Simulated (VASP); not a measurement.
# GaN (P6_3mc) in VASP: dielectric tensor with PBE+D3(BJ)

Aim: the dielectric tensor of GaN with PBE+D3(BJ).

All numbers are computed with VASP 6.6.1; they aren't measurements. Logs are shortened: lines on timing, memory, paths and dates and some standing lists are left out, and cuts for length are marked.

**1. The cell of the first run**

Symmetry: P6_3mc, No. 186, hexagonal system. The conventional cell has a = 3.180 Å, b = 3.180 Å, c = 5.166 Å, α = 90.00°, β = 90.00°, γ = 120.00°. Ga (site symmetry 3m) has 4 N at 1.94 to 1.95 Å within 2.6 Å. Within 2.6 Å of N (site symmetry 3m) lie 4 Ga at 1.94 to 1.95 Å.

**2. Dielectric tensor, PBE+D3(BJ)**

INCAR reads:

```
PREC = Accurate
ENCUT = 520
EDIFF = 1E-8
ISMEAR = 0
SIGMA = 0.01
LREAL = False
LASPH = True
NELM = 120
ALGO = Normal
ISIF = 2
LWAVE = False
LCHARG = False
GGA = PE
IVDW = 12
LEPSILON = True
GGA_COMPAT = False
```

KPOINTS reads:

```
Automatic mesh
0
Gamma
  5 5 3
```

POSCAR reads:

```
GaN
1.0
    3.1800000000      0.0000000000      0.0000000000
   -1.5900000000      2.7539607800      0.0000000000
    0.0000000000      0.0000000000      5.1660000000
Ga N
2 2
Direct
    0.3333333345      0.6666666691      0.0000000000
    0.6666666673      0.3333333345      0.5000000000
    0.3333333345      0.6666666691      0.3750000000
    0.6666666673      0.3333333345      0.8750000000
```

Potentials or basis: VASP PAW PBE potentials, release 64 (Ga_d, N).

The run is started by

```sh
cat potpaw_PBE.64/Ga_d/POTCAR potpaw_PBE.64/N/POTCAR > POTCAR
mpirun -np 1 vasp_std > vasp.out
```

OUTCAR:

```text
PREC = Accurate
   ENCUT = 520
   EDIFF = 1E-8
   ISMEAR = 0
   LREAL = False
   LASPH = True
   NELM = 120
   ISIF = 2
   GGA = PE
   IVDW = 12
   LEPSILON = True
 IVDW          = 12

 ion  position               nearest neighbor table
   1  0.333  0.667  0.000-   3 1.94   4 1.95   4 1.95   4 1.95
   2  0.667  0.333  0.500-   4 1.94   3 1.95   3 1.95   3 1.95
   3  0.333  0.667  0.375-   1 1.94   2 1.95   2 1.95   2 1.95
   4  0.667  0.333  0.875-   2 1.94   1 1.95   1 1.95   1 1.95

  LATTYP: Found a hexagonal cell.
 ALAT       =     3.1800000000
 C/A-ratio  =     1.6245283019

  Lattice vectors:

 A1 = (   3.1800000000,   0.0000000000,   0.0000000000)
 A2 = (  -1.5900000000,   2.7539607800,   0.0000000000)
 A3 = (   0.0000000000,   0.0000000000,   5.1660000000)

Analysis of symmetry for initial positions (statically):
=====================================================================
 Subroutine PRICEL returns:
 Original cell was already a primitive cell.

 Routine SETGRP: Setting up the symmetry group for a
 hexagonal supercell.

 Subroutine GETGRP returns: Found 12 space group operations
 (whereof  6 operations were pure point group operations)
 out of a pool of 24 trial point group operations.

The static configuration has the point symmetry C_3v.
 The point group associated with its full space group is C_6v.

Analysis of symmetry for dynamics (positions and initial velocities):
=====================================================================
 Subroutine PRICEL returns:
 Original cell was already a primitive cell.

 Routine SETGRP: Setting up the symmetry group for a
 hexagonal supercell.

 Subroutine GETGRP returns: Found 12 space group operations
 (whereof  6 operations were pure point group operations)
 out of a pool of 24 trial point group operations.

The dynamic configuration has the point symmetry C_3v.
 The point group associated with its full space group is C_6v.

 Subroutine INISYM returns: Found 12 space group operations
 (whereof  6 operations are pure point group operations),
 and found     1 'primitive' translations

----------------------------------------------------------------------------------------

                                     Primitive cell

  volume of cell :      45.2417

  direct lattice vectors                    reciprocal lattice vectors
     3.180000000  0.000000000  0.000000000     0.314465409  0.181556689  0.000000000
    -1.590000000  2.753960780  0.000000000     0.000000000  0.363113377  0.000000000
     0.000000000  0.000000000  5.166000000     0.000000000  0.000000000  0.193573364

  length of vectors
     3.180000000  3.179999997  5.166000000     0.363113377  0.363113377  0.193573364

  position of ions in fractional coordinates (direct lattice)
     0.333333334  0.666666669  0.000000000
     0.666666667  0.333333334  0.500000000
     0.333333334  0.666666669  0.375000000
     0.666666667  0.333333334  0.875000000

  ion indices of the primitive-cell ions
   primitive index   ion index
                 1           1
                 2           2
                 3           3
                 4           4

----------------------------------------------------------------------------------------

 KPOINTS: Automatic mesh

Automatic generation of k-mesh.
 Grid dimensions read from file:
 generate k-points for:    5    5    3

 Generating k-lattice:

  Cartesian coordinates                     Fractional coordinates (reciprocal lattice)
     0.062893082  0.036311338  0.000000000     0.200000000  0.000000000  0.000000000
     0.000000000  0.072622675  0.000000000     0.000000000  0.200000000  0.000000000
     0.000000000  0.000000000  0.064524455     0.000000000  0.000000000  0.333333333

  Length of vectors
[... 63 lines left out ...]
  Thomas-Fermi vector in A             =   2.626345
   LORBIT       =      0    0 simple, 1 ext, 2 COOP (PROOUT), +10 PAW based schemes
   GGA     = PE    functional components
   LHFCALC =     F    Hartree Fock is set to
   AEXX    =    0.0000 exact exchange contribution
   IVDW    =    12    specifies the selected vdW correction
   LEPSILON=     T    determine dielectric tensor
   LRPA    =     F    only Hartree local field effects (RPA)
 non-spin polarized calculation
 Gauss-broadening in eV      SIGMA  =   0.01
  energy-cutoff  :      520.00
  volume of cell :       45.24
 maximum number of plane-waves:      1232
 NGX is ok and might be reduce to    24

--------------------------------------- Ionic step        1  -------------------------------------------

 number of electron      36.0000002 magnetization

 E-fermi :   5.5305     XC(G=0): -11.7201

 val. band max:        5.4416986920   @ k =   0.0000   0.0000   0.0000
 cond. band min:       7.4106940445   @ k =   0.0000   0.0000   0.0000
 fundamental gap:      1.9689953525
 Fermi energy:         5.5305173149

 k-point     1 :       0.0000    0.0000    0.0000
  band No.  band energies     occupation
      1     -10.6312      2.00000
      2      -9.6727      2.00000
      3      -8.0237      2.00000
      4      -8.0021      2.00000
      5      -8.0021      2.00000
      6      -7.9375      2.00000
[... 239 lines left out ...]
     21      13.0887      0.00000
     22      13.3116      0.00000

  FORCE on cell =-STRESS in cart. coord.  units (eV):
  Direction    XX          YY          ZZ          XY          YZ          ZX
  --------------------------------------------------------------------------------------
  -------------------------------------------------------------------------------------
  Total       0.79468     0.79468     1.37830     0.00000     0.00000     0.00000
  in kB      28.14256    28.14256    48.81068     0.00000     0.00000     0.00000
  external pressure =       35.03 kB  Pullay stress =        0.00 kB

 VOLUME and BASIS-vectors are now :
 -----------------------------------------------------------------------------
  energy-cutoff  :      520.00
  volume of cell :       45.24
      direct lattice vectors                 reciprocal lattice vectors
     3.180000000  0.000000000  0.000000000     0.314465409  0.181556689  0.000000000
    -1.590000000  2.753960780  0.000000000     0.000000000  0.363113377  0.000000000
     0.000000000  0.000000000  5.166000000     0.000000000  0.000000000  0.193573364

 POSITION                                       TOTAL-FORCE (eV/Angst)
 -----------------------------------------------------------------------------------
     -0.00000      1.83597      0.00000        -0.000000      0.000000     -0.132742
      1.59000      0.91799      2.58300         0.000000     -0.000000     -0.132742
     -0.00000      1.83597      1.93725        -0.000000     -0.000000      0.132742
      1.59000      0.91799      4.52025         0.000000      0.000000      0.132742
 -----------------------------------------------------------------------------------
    total drift:                               -0.000001     -0.000006     -0.000207

  FREE ENERGIE OF THE ION-ELECTRON SYSTEM (eV)
  ---------------------------------------------------
  free  energy   TOTEN  =       -25.2932463048 eV

  energy  without entropy=      -25.2932463048  energy(sigma->0) =      -25.29324630

 HEAD OF MICROSCOPIC STATIC DIELECTRIC TENSOR (INDEPENDENT PARTICLE, excluding Hartree and local field effects)
 ------------------------------------------------------
           6.864868     0.000000     0.000000
           0.000000     6.864868     0.000000
           0.000000     0.000000     6.748631
 ------------------------------------------------------

 Free energy of the ion-electron system (eV)
  ---------------------------------------------------
  ---------------------------------------------------
  free energy    TOTEN  =        -0.77174316 eV

  energy without entropy =       -0.77174316

------------------------ aborting loop because EDIFF is reached ----------------------------------------

 Edisp (eV)   -1.02693

 E8    (eV) :    -0.4161
[... 7 lines left out ...]
 E8    (eV) :    -0.4161

--------------------------------------- Ionic step        3  -------------------------------------------

 Free energy of the ion-electron system (eV)
  ---------------------------------------------------
  ---------------------------------------------------
  free energy    TOTEN  =        -0.75652510 eV

  energy without entropy =       -0.75652510

------------------------ aborting loop because EDIFF is reached ----------------------------------------

 Edisp (eV)   -1.02693

 E8    (eV) :    -0.4161

 PIEZOELECTRIC TENSOR FIELD DIRECTION 3  (e Angst)
 -----------------------------------------------------------------------------
     1.42547  0.00000  0.00000           (  0.11600  0.00000  0.00000)
     0.00000  1.42547  0.00000           (  0.00000  0.11600  0.00000)
    -0.00000 -0.00000 -2.86258           (  0.00000  0.00000 -0.24755)

 PIEZOELECTRIC TENSOR FIELD DIRECTION 3  (C/m^2)
 -----------------------------------------------------------------------------
     0.50481  0.00000  0.00000
     0.00000  0.50481  0.00000
    -0.00000 -0.00000 -1.01375

 MACROSCOPIC STATIC DIELECTRIC TENSOR (including local field effects in DFT)
 ------------------------------------------------------
           6.729666     0.000000     0.000000
          -0.000000     6.729666     0.000000
          -0.000000     0.000000     6.632098
 ------------------------------------------------------

 PIEZOELECTRIC TENSOR (including local field effects)  for field in x, y, z        (e  Angst)
          XX          YY          ZZ          XY          YZ          ZX
  --------------------------------------------------------------------------------
  x     0.00000    -0.00000     0.00000    -0.00000     0.00000     1.61019
  y     0.00000     0.00000     0.00000     0.00000     1.61020     0.00000
  z     1.42547     1.42547    -2.86258     0.00000    -0.00000     0.00000

 PIEZOELECTRIC TENSOR (including local field effects)  for field in x, y, z        (C/m^2)
          XX          YY          ZZ          XY          YZ          ZX
  --------------------------------------------------------------------------------
  x     0.00000    -0.00000     0.00000    -0.00000     0.00000     0.57023
  y     0.00000     0.00000     0.00000     0.00000     0.57023     0.00000
  z     0.50481     0.50481    -1.01375     0.00000    -0.00000     0.00000

 BORN EFFECTIVE CHARGES (including local field effects) (in |e|, cummulative output)
 ---------------------------------------------------------------------------------
 ion    1
    1     2.68533     0.00000     0.00000
    2     0.00000     2.68533    -0.00000
    3     0.00000     0.00000     2.77994
 ion    2
    1     2.68533     0.00000     0.00000
    2     0.00000     2.68533    -0.00000
    3     0.00000    -0.00000     2.77994
 ion    3
    1    -2.68533     0.00000     0.00000
    2     0.00000    -2.68533     0.00000
    3     0.00000     0.00000    -2.77994
 ion    4
    1    -2.68533     0.00000     0.00000
    2    -0.00000    -2.68533    -0.00000
    3     0.00000     0.00000    -2.77994
```

It took 3.8 min on 1 thread of Intel Xeon (Emerald Rapids), shared host; peak memory 0.21 GiB.

Results:

| Item | Value |
| --- | --- |
| Band gap on the k mesh | 1.97 eV |
| Electronic dielectric tensor (diagonal) | 6.73, 6.73, 6.63 |
| Born charges (mean of the diagonal) | Ga +2.72; N -2.72 e |
| Dispersion energy per atom | -0.257 eV |

Levels at points of the mesh, in eV from the valence-band top:
```csv
k point,band 14,band 15,band 16,band 17,band 18,band 19,band 20,band 21,band 22
"(0.00, 0.00, 0.00)",-1.06,-1.06,-0.06,0.00,0.00,1.97,4.30,9.26,9.91
```

Electronic dielectric tensor:
```
6.73 0.00 0.00
0.00 6.73 0.00
0.00 0.00 6.63
```

Born effective charge tensors (e):
atom 1, Ga
```
2.69 0.00 0.00
0.00 2.69 0.00
0.00 0.00 2.78
```
atom 2, Ga
```
2.69 0.00 0.00
0.00 2.69 0.00
0.00 0.00 2.78
```
atom 3, N
```
-2.69  0.00  0.00
 0.00 -2.69  0.00
 0.00  0.00 -2.78
```
atom 4, N
```
-2.69  0.00  0.00
 0.00 -2.69  0.00
 0.00  0.00 -2.78
```

Caveat: the k points lie up to 0.46 Å⁻¹ apart; three body term missing.
